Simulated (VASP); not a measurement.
# Ge7H2 in VASP: single point with LDA

Aim: the single point of Ge7H2 with LDA.

All numbers are computed with VASP 6.6.1; they aren't measurements. Logs are shortened: lines on timing, memory, paths and dates and some standing lists are left out, and cuts for length are marked.

## (1) The cell of the first run

The cell holds a slab with vacuum, 36 atoms: a = 7.950 Å, b = 7.950 Å, c = 22.189 Å, α = 90.00°, β = 90.00°, γ = 90.00°.

## (2) Single point, LDA

Input file INCAR:

```
PREC = Accurate ; ENCUT = 520
EDIFF = 1E-6 ; ISMEAR = 0
SIGMA = 0.05 ; LREAL = Auto
LASPH = T ; NELM = 80
ALGO = Normal ; ISIF = 2
LWAVE = F ; LCHARG = F
LDIPOL = T ; IDIPOL = 3
DIPOL = 0.5 0.5 0.358 ; NBANDS = 224
KPAR = 2
```

Input file KPOINTS:

```
regular mesh
0
Gamma
  3 3 1
```

Input file POSCAR:

```
Ge7H2
1.0
    7.9504584281      0.0000000000      0.0000000000
    0.0000000000      7.9504584281      0.0000000000
    0.0000000000      0.0000000000     22.1891745247
Ge H
28 8
Direct
    0.5000000000      0.2500000000      0.2211186323
    0.5000000000      0.7500000000      0.2211186323
    0.0000000000      0.2500000000      0.2211186323
    0.0000000000      0.7500000000      0.2211186323
    0.5000000000      0.5000000000      0.2844583372
    0.5000000000      0.0000000000      0.2844583372
    0.0000000000      0.5000000000      0.2844583372
    0.0000000000      0.0000000000      0.2844583372
    0.7500000000      0.5000000000      0.3477980422
    0.7500000000      0.0000000000      0.3477980422
    0.2500000000      0.5000000000      0.3477980422
    0.2500000000      0.0000000000      0.3477980422
    0.7500000000      0.7502827926      0.4122337311
    0.7500000000      0.2497558190      0.4070489115
    0.2500000000      0.7508126980      0.4128161696
    0.2500000000      0.2499461163      0.4085153266
   -0.0013870333      0.7435770154      0.4766955019
   -0.0031654079      0.2619252193      0.4687462425
    0.5013870333      0.7435770154      0.4766955019
    0.5031654079      0.2619252193      0.4687462425
   -0.0041060394      0.0022449403      0.5373840310
   -0.0015802124      0.4928487935      0.5415344421
    0.5041060394      0.0022449403      0.5373840310
    0.5015802124      0.4928487935      0.5415344421
    0.2500000000      0.1521454210      0.5598296398
    0.2500000000      0.4323503196      0.6047933671
    0.7500000000      0.1546436055      0.5695641163
    0.7500000000      0.4445112732      0.6083480523
    0.3457176665      0.2500000000      0.1796748590
    0.6542823335      0.2500000000      0.1796748590
    0.6539597756      0.7500000000      0.1794212522
    0.3460402244      0.7500000000      0.1794212522
   -0.1542823335      0.2500000000      0.1796748590
    0.1542823335      0.2500000000      0.1796748590
    0.1539597756      0.7500000000      0.1794212522
   -0.1539597756      0.7500000000      0.1794212522
```

Potentials or basis: VASP PAW LDA potentials, release 64 (Ge_d, H).

Started as:

```console
> cat potpaw_LDA.64/Ge_d/POTCAR potpaw_LDA.64/H/POTCAR > POTCAR
> mpirun -np 4 vasp_std > vasp.out
```

OUTCAR:

```text
PREC = Accurate
   ENCUT = 520
   EDIFF = 1E-6
   ISMEAR = 0
   LREAL = Auto
   LASPH = T
   NELM = 80
   ISIF = 2

 ion  position               nearest neighbor table
   1  0.500  0.250  0.221-  29 1.53  30 1.53   5 2.43   6 2.43
   2  0.500  0.750  0.221-  31 1.53  32 1.53   5 2.43   6 2.43
   3  0.000  0.250  0.221-  33 1.53  34 1.53   7 2.43   8 2.43
   4  0.000  0.750  0.221-  35 1.53  36 1.53   7 2.43   8 2.43
   5  0.500  0.500  0.284-   1 2.43   2 2.43   9 2.43  11 2.43
   6  0.500  0.000  0.284-   1 2.43   2 2.43  10 2.43  12 2.43
[... 16 lines left out ...]
  23  0.504  0.002  0.537-  25 2.40  27 2.41  19 2.46  20 2.57
  24  0.502  0.493  0.542-  20 2.45  19 2.46  26 2.49  28 2.50
  25  0.250  0.152  0.560-  21 2.40  23 2.40  26 2.44
  26  0.250  0.432  0.605-  25 2.44  24 2.49  22 2.49
  27  0.750  0.155  0.570-  21 2.41  23 2.41  28 2.46
  28  0.750  0.445  0.608-  27 2.46  24 2.50  22 2.50
  29  0.346  0.250  0.180-   1 1.53
  30  0.654  0.250  0.180-   1 1.53
  31  0.654  0.750  0.179-   2 1.53
  32  0.346  0.750  0.179-   2 1.53
  33  0.846  0.250  0.180-   3 1.53
  34  0.154  0.250  0.180-   3 1.53
  35  0.154  0.750  0.179-   4 1.53
  36  0.846  0.750  0.179-   4 1.53

  LATTYP: Found a simple tetragonal cell.
 ALAT       =     7.9504584281
 C/A-ratio  =     2.7909301992

  Lattice vectors:

 A1 = (   7.9504584281,   0.0000000000,   0.0000000000)
 A2 = (   0.0000000000,   7.9504584281,   0.0000000000)
 A3 = (   0.0000000000,   0.0000000000,  22.1891745247)

Analysis of symmetry for initial positions (statically):
=====================================================================
 Subroutine PRICEL returns:
 Original cell was already a primitive cell.

 Routine SETGRP: Setting up the symmetry group for a
 simple tetragonal supercell.

 Subroutine GETGRP returns: Found  2 space group operations
 (whereof  1 operations were pure point group operations)
 out of a pool of 16 trial point group operations.

The static configuration has the point symmetry C_1 .
 The point group associated with its full space group is C_1h.

Analysis of symmetry for dynamics (positions and initial velocities):
=====================================================================
 Subroutine PRICEL returns:
 Original cell was already a primitive cell.

 Routine SETGRP: Setting up the symmetry group for a
 simple tetragonal supercell.

 Subroutine GETGRP returns: Found  2 space group operations
 (whereof  1 operations were pure point group operations)
 out of a pool of 16 trial point group operations.

The dynamic configuration has the point symmetry C_1 .
 The point group associated with its full space group is C_1h.

 Subroutine INISYM returns: Found  2 space group operations
 (whereof  1 operations are pure point group operations),
 and found     1 'primitive' translations

----------------------------------------------------------------------------------------

                                     Primitive cell

  volume of cell :    1402.5730

  direct lattice vectors                    reciprocal lattice vectors
     7.950458428  0.000000000  0.000000000     0.125778911  0.000000000  0.000000000
     0.000000000  7.950458428  0.000000000     0.000000000  0.125778911  0.000000000
     0.000000000  0.000000000 22.189174525     0.000000000  0.000000000  0.045067021

  length of vectors
     7.950458428  7.950458428 22.189174525     0.125778911  0.125778911  0.045067021

  position of ions in fractional coordinates (direct lattice)
     0.500000000  0.250000000  0.221118632
     0.500000000  0.750000000  0.221118632
     0.000000000  0.250000000  0.221118632
     0.000000000  0.750000000  0.221118632
     0.500000000  0.500000000  0.284458337
     0.500000000  0.000000000  0.284458337
[... 28 lines left out ...]
     0.153959776  0.750000000  0.179421252
     0.846040224  0.750000000  0.179421252

  ion indices of the primitive-cell ions
   primitive index   ion index
                 1           1
                 2           2
                 3           3
                 4           4
                 5           5
                 6           6
[... 28 lines left out ...]
                35          35
                36          36

----------------------------------------------------------------------------------------

 KPOINTS: regular mesh

Automatic generation of k-mesh.
 Grid dimensions read from file:
 generate k-points for:    3    3    1

 Generating k-lattice:

  Cartesian coordinates                     Fractional coordinates (reciprocal lattice)
     0.041926304  0.000000000  0.000000000     0.333333333  0.000000000  0.000000000
     0.000000000  0.041926304  0.000000000     0.000000000  0.333333333  0.000000000
     0.000000000  0.000000000  0.045067021     0.000000000  0.000000000  1.000000000

  Length of vectors
     0.041926304  0.041926304  0.045067021

  Shift w.r.t. Gamma in fractional coordinates (k-lattice)
     0.000000000  0.000000000  0.000000000

 Subroutine IBZKPT returns following result:
 ===========================================

 Found      4 irreducible k-points:

 Following reciprocal coordinates:
            Coordinates               Weight
  0.000000  0.000000  0.000000      1.000000
  0.333333  0.000000  0.000000      2.000000
  0.000000  0.333333  0.000000      2.000000
  0.333333  0.333333  0.000000      4.000000
   k-points           NKPTS =      4   k-points in BZ     NKDIM =      4   number of bands    NBANDS=    224
   number of dos      NEDOS =    301   number of ions     NIONS =     36
   total plane-waves  NPLWV = 604800
   dimension x,y,z NGX =    60 NGY =   60 NGZ =  168
   dimension x,y,z NGXF=   120 NGYF=  120 NGZF=  336
   ions per type =              28   8
   NGX,Y,Z   is equivalent  to a cutoff of  12.55, 12.55, 12.59 a.u.
   NGXF,Y,Z  is equivalent  to a cutoff of  25.09, 25.09, 25.17 a.u.
 SYSTEM =  unknown system
   PREC   = accura    normal or accurate (medium, high low for compatibility)
   ISTART =      0    job   : 0-new  1-cont  2-samecut
   ICHARG =      2    charge: 1-file 2-atom 10-const
   ISPIN  =      1    spin polarized calculation?
   LNONCOLLINEAR =      F non collinear calculations
   LSORBIT =      F    spin-orbit coupling
   LASPH  =      T    aspherical Exc in radial PAW
   ENCUT  =  520.0 eV  38.22 Ry    6.18 a.u.  14.78 14.78 41.26*2*pi/ulx,y,z
   NELM   =     80;   NELMIN=  2; NELMDL= -5     # of ELM steps
   EDIFF  = 0.1E-05   stopping-criterion for ELM
   LREAL  =      T    real-space projection
   EDIFFG = 0.1E-04   stopping-criterion for IOM
   NSW    =      0    number of steps for IOM
   IBRION =     -1    ionic relax: 0-MD 1-quasi-New 2-CG
   NFREE  =      0    steps in history (QN), initial steepest desc. (CG)
   ISIF   =      2    stress and relaxation
   ISYM   =      2    0-nonsym 1-usesym 2-fastsym
   POTIM  = 0.5000    time-step for ionic-motion
   TEBEG  =    0.0;   TEEND  =   0.0 temperature during run
   PSTRESS=    0.0 pullay stress
   NELECT =     400.0000    total number of electrons
   NUPDOWN=      -1.0000    fix difference up-down
   EMIN   =  10.00;   EMAX   =-10.00  energy-range for DOS
   EFERMI =   0.00;   METHOD = LEGACY
   ISMEAR =     0;   SIGMA  =   0.05  broadening in eV -4-tet -1-fermi 0-gaus
   EFERMI_NEDOS =   21; number of points for ismear=-14 and -15
   IALGO  =     38    algorithm
   IMIX   =      4    mixing-type and parameters
     AMIX     =   0.40;   BMIX     =  1.00
     AMIX_MAG =   1.60;   BMIX_MAG =  1.00
  volume/ion in A,a.u.               =      38.96       262.92
  Fermi-wavevector in a.u.,A,eV,Ry     =   1.077589  2.036347 15.799048  1.161197
  Thomas-Fermi vector in A             =   2.213504
   LORBIT       =      0    0 simple, 1 ext, 2 COOP (PROOUT), +10 PAW based schemes
   GGA     = CA    functional components
   LHFCALC =     F    Hartree Fock is set to
   AEXX    =    0.0000 exact exchange contribution
   IVDW    =     0    specifies the selected vdW correction
   LEPSILON=     F    determine dielectric tensor
   LRPA    =     F    only Hartree local field effects (RPA)
 non-spin polarized calculation
 Gauss-broadening in eV      SIGMA  =   0.05
  energy-cutoff  :      520.00
  volume of cell :     1402.57
 maximum number of plane-waves:     37824
 NGX is ok and might be reduce to    60

 dipolmoment           0.000000      0.000000     -0.016505 electrons x Angstroem

 number of electron     399.9999994 magnetization

 dipolmoment           0.000000      0.000000      0.100742 electrons x Angstroem

 Free energy of the ion-electron system (eV)
  ---------------------------------------------------
  ext. energy  EPLUGINS =         0.00000000
  ---------------------------------------------------
  free energy    TOTEN  =      -165.87096524 eV

  energy without entropy =     -165.87096524  energy(sigma->0) =     -165.87096524

 E-fermi :  -0.4123     XC(G=0):  -5.4643

 val. band max:       -0.6394846426   @ k =   0.0000   0.3333   0.0000
 cond. band min:      -0.1842515832   @ k =   0.0000   0.0000   0.0000
 fundamental gap:      0.4552330593
 Fermi energy:        -0.4122595181

 k-point     1 :       0.0000    0.0000    0.0000
  band No.  band energies     occupation
      1     -25.5508      2.00000
      2     -25.5102      2.00000
      3     -25.4845      2.00000
      4     -25.4663      2.00000
      5     -25.4529      2.00000
      6     -25.4379      2.00000
[... 204 lines left out ...]
    211       1.3636      0.00000
    212       1.4136      0.00000

 k-point     2 :       0.3333    0.0000    0.0000
  band No.  band energies     occupation
      1     -25.5505      2.00000
      2     -25.5107      2.00000
      3     -25.4848      2.00000
      4     -25.4664      2.00000
      5     -25.4539      2.00000
      6     -25.4408      2.00000
[... 204 lines left out ...]
    211       1.6412      0.00000
    212       1.8002      0.00000

 k-point     3 :       0.0000    0.3333    0.0000
  band No.  band energies     occupation
      1     -25.5508      2.00000
      2     -25.5102      2.00000
      3     -25.4845      2.00000
      4     -25.4663      2.00000
      5     -25.4529      2.00000
      6     -25.4379      2.00000
[... 204 lines left out ...]
    211       1.6781      0.00000
    212       1.9510      0.00000

 k-point     4 :       0.3333    0.3333    0.0000
  band No.  band energies     occupation
      1     -25.5505      2.00000
      2     -25.5107      2.00000
      3     -25.4848      2.00000
      4     -25.4664      2.00000
      5     -25.4539      2.00000
      6     -25.4408      2.00000
[... 204 lines left out ...]
    211       2.2056      0.00000
    212       2.2870      0.00000
 [bands above 212 left out]

------------------------ aborting loop because EDIFF is reached ----------------------------------------

 vacuum level on the upper side and lower side of the slab       (xc-potential included)        -0.063        -0.295

  FORCE on cell =-STRESS in cart. coord.  units (eV):
  Direction    XX          YY          ZZ          XY          YZ          ZX
  --------------------------------------------------------------------------------------
  -------------------------------------------------------------------------------------
  Total       11.6288487     -2.6687246      1.1843807      0.0000000     -0.0644184      0.0000000
  in kB       13.2837843     -3.0485187      1.3529334      0.0000000     -0.0735860      0.0000000
  external PRESSURE =       3.8627330 kB  Pullay stress =       0.0000000 kB

 VOLUME and BASIS-vectors are now :
 -----------------------------------------------------------------------------
  energy-cutoff  :      520.00
  volume of cell :     1402.57
      direct lattice vectors                 reciprocal lattice vectors
     7.950458428  0.000000000  0.000000000     0.125778911  0.000000000  0.000000000
     0.000000000  7.950458428  0.000000000     0.000000000  0.125778911  0.000000000
     0.000000000  0.000000000 22.189174525     0.000000000  0.000000000  0.045067021

 POSITION                                       TOTAL-FORCE (eV/Angst)
 -----------------------------------------------------------------------------------
      3.97523      1.98761      4.90644        -0.010625      0.004847      0.324841
      3.97523      5.96284      4.90644        -0.020883     -0.022260      0.254413
      0.00000      1.98761      4.90644         0.010625      0.004847      0.324841
      0.00000      5.96284      4.90644         0.020883     -0.022260      0.254413
      3.97523      3.97523      6.31190         0.017397      0.115857     -0.227295
      3.97523      0.00000      6.31190         0.015931     -0.082982     -0.196046
[... 28 lines left out ...]
      1.22405      5.96284      3.98121        -0.001630      0.005161     -0.003729
      6.72641      5.96284      3.98121        -0.002046      0.003812      0.002310
 -----------------------------------------------------------------------------------
    total drift:                                0.000000      0.006309     -0.000371

  FREE ENERGIE OF THE ION-ELECTRON SYSTEM (eV)
  ---------------------------------------------------
  free  energy   TOTEN  =      -165.8709652423 eV

  energy  without entropy=     -165.8709652423  energy(sigma->0) =     -165.87096524

 vacuum level on the upper side and lower side of the slab         4.202         3.963
```

Wall time 11 min (4 MPI ranks of Intel Xeon 6975P-C (Granite Rapids), shared host); peak memory 0.76 GiB.

Results:

```
Free energy            : -165.8710 eV
Largest force          : 0.518 eV/Å
Band gap on the k mesh : 0.46 eV
```

Forces in eV/Å, atoms in the order of the input:
```
Ge  -0.011  0.005  0.325
Ge  -0.021 -0.022  0.254
Ge   0.011  0.005  0.325
Ge   0.021 -0.022  0.254
Ge   0.017  0.116 -0.227
Ge   0.016 -0.083 -0.196
Ge  -0.017  0.116 -0.227
Ge  -0.016 -0.083 -0.196
Ge   0.000  0.287 -0.313
Ge   0.000 -0.336 -0.302
Ge   0.000  0.249 -0.155
Ge   0.000 -0.257 -0.152
Ge   0.000 -0.011 -0.001
Ge   0.000  0.002 -0.002
Ge   0.000  0.006  0.000
Ge   0.000 -0.006  0.001
Ge  -0.001  0.001  0.005
Ge   0.004 -0.002 -0.001
Ge   0.001  0.001  0.005
Ge  -0.004 -0.002 -0.001
Ge   0.006 -0.007  0.000
Ge   0.000  0.005 -0.001
Ge  -0.006 -0.007  0.000
Ge   0.000  0.005 -0.001
Ge   0.000  0.004  0.518
Ge   0.000  0.004  0.016
Ge   0.000  0.006  0.125
Ge   0.000  0.003  0.024
H   -0.015  0.001 -0.020
H    0.017  0.003 -0.017
H    0.002  0.004  0.002
H    0.002  0.005 -0.004
H   -0.017  0.003 -0.017
H    0.015  0.001 -0.020
H   -0.002  0.005 -0.004
H   -0.002  0.004  0.002
```
